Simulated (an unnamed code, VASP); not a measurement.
**One calculation of BaTiO3, two programs**

The input INCAR:

```
SYSTEM = BaTiO3
PREC = Accurate
ENCUT = 520
EDIFF = 1E-6
ISMEAR = 0
SIGMA = 0.01
LREAL = .FALSE.
LASPH = .TRUE.
NELM = 150
ALGO = Normal
ISIF = 2
LWAVE = .FALSE.
LCHARG = .FALSE.
LNONCOLLINEAR = .TRUE.
MAGMOM = 0 0 0 0 0 0 0 0 0 0 0 0 0 0 0
LORBIT = 11
LSORBIT = .TRUE.
GGA_COMPAT = .FALSE.
LORBMOM = .TRUE.
LMAXMIX = 4
GGA = PE
NBANDS = 55
```

Contents of KPOINTS:

```
Automatic mesh
0
G
  6 6 6
  0 0 0
```

POSCAR

```
BaTiO3
1.0
    3.9631984557      0.0000000000      0.0000000000
    0.0000000000      2.8578841634      2.8741958914
    0.0000000000     -2.8578841634      2.8741958914
Ba Ti O
1 1 3
Direct
    0.0000000000      0.0049647928      0.0049647928
    0.5000000000      0.5205652015      0.5205652015
    0.5000000000      0.9767600020      0.4907771772
    0.5000000000      0.4907771772      0.9767600020
    0.0000000000      0.4868328265      0.4868328265
```

Input for the unnamed code:

```yaml
crystal:
  lattice:
    - [3.9631984557, 0.0, 0.0]
    - [0.0, 2.8578841634, 2.8741958914]
    - [0.0, -2.8578841634, 2.8741958914]
  atoms:
    - { symbol: Ba, position: [0.0, 0.0049647928, 0.0049647928] }
    - { symbol: Ti, position: [0.5, 0.5205652015, 0.5205652015] }
    - { symbol: O, position: [0.5, 0.976760002, 0.4907771772] }
    - { symbol: O, position: [0.5, 0.4907771772, 0.976760002] }
    - { symbol: O, position: [0.0, 0.4868328265, 0.4868328265] }
kpoints:
  mp_grid: { grid: [6, 6, 6] }
  band_path:
    path:
      - [0.0, 0.0, 0.0]
      - [0.0, 0.5, 0.5]
      - [0.0, 0.5028295638, 0.4971704362]
      - [0.0, 0.4971704362, -0.4971704362]
      - [0.5, 0.0, 0.0]
      - [0.5, 0.4971704362, -0.4971704362]
      - [0.5, 0.5028295638, 0.4971704362]
      - [0.5, 0.5, 0.5]
      - [0.0, 0.5, 0.0]
    npoints: 1
hamiltonian:
  xc: pbe
scf:
  occupations: { method: fixed }
  n_extra_bands: 10
magnetization:
  noncollinear: true
  spin_orbit: true
output:
  forces: true
  stress: true
  eigenvalues: true
```

Alike in both runs: task single point; functional PBE; k mesh 6 × 6 × 6; non-collinear spin, spin-orbit coupling.

|  | VASP | unnamed code |
| --- | --- | --- |
| version | VASP 6.6.1 | unnamed code |
| potentials or method | VASP PAW PBE potentials, release 64 (Ba_sv, Ti_sv, O) | plane waves, PAW |
| plane-wave cutoff (eV) | 520 | 420 |
| occupations | gaussian, width 0.01 eV | fixed |
| valence electrons in the cell | 40 | 40 |

|  | VASP | unnamed code | unnamed code less VASP |
| --- | --- | --- | --- |
| pressure (GPa) | 4.9 | 3.2 | -1.74 |
| traceless stress, the component that is largest in VASP (GPa) | 0.13 | 0.09 | -0.040 |
| rms of the force components (eV/Å) | 0.067 | 0.042 | -0.0244 |

Atom by atom the forces differ by 0.031 eV/Å (rms over components).

Run times:

|  | unnamed code | VASP |
| --- | --- | --- |
| wall time | 22 s | not given |
| run on | 4 threads | 1 core |
| processor | Arm Neoverse V1 | Intel Xeon Platinum 8488C (Sapphire Rapids) |
| launch command | `dft run input.yaml --threads 4 --pin off --max-ram 6451MiB --backend cpu --events-out ev --progress --plain --runs-dir out` | `mpirun -np 1 vasp_ncl > vasp.out` |

Each time is that of a single run on a host shared with other jobs, which can slow it. A run may also have computed things that aren't shown. The unnamed code was a development build. These times show the scale of the cost.
